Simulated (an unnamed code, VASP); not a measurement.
## Na: VASP beside the unnamed code

```
Na
1.0
     3.95535    0.00000    0.00000
    -1.97768    3.42543    0.00000
     0.00000    0.00000    5.84630
Na
2
Direct
  0.33333 0.66667 0.25000
  0.66667 0.33333 0.75000
```

Change from the starting cell: strain +0.050 along x and y, -0.050 along z, atoms carried along.

Alike in both runs: task single point; functional r2SCAN; k mesh 12 × 12 × 8; occupations gaussian, width 0.15 eV; no spin polarisation.

|  | VASP | unnamed code |
| --- | --- | --- |
| version | VASP 6.6.1 | unnamed code |
| potentials or method | VASP PAW PBE potentials, release 64 (Na_pv) | scalar-relativistic, plane waves, PAW |
| plane-wave cutoff (eV) | 520 | 500 |
| valence electrons in the cell | 14 | 18 |

```tsv
	VASP	unnamed code	unnamed code less VASP
gap on the k mesh at the Fermi level (eV)	none	none	-
pressure (GPa)	-0.3	-0.3	0.00
traceless stress, the component that is largest in VASP (GPa)	0.65	0.68	+0.035
```

VASP's potentials were made for PBE, not for r2SCAN. A gap of «none» marks a metal or a gap that the smearing closes. VASP's potentials hold 14 valence electrons a cell and the unnamed code's 18, so a difference there can come from the potentials and not from the codes.

Run times:

- unnamed code: 12 s of wall time on 1 thread of an Arm Neoverse V1, started by `dft run input.yaml --threads 1 --pin off --max-ram 2560MiB --backend cpu --events-out ev --progress --plain --runs-dir out`.

Each run was timed once on a host shared with other jobs, which can slow it. A run may also have computed things that aren't shown. The unnamed code was a development build.
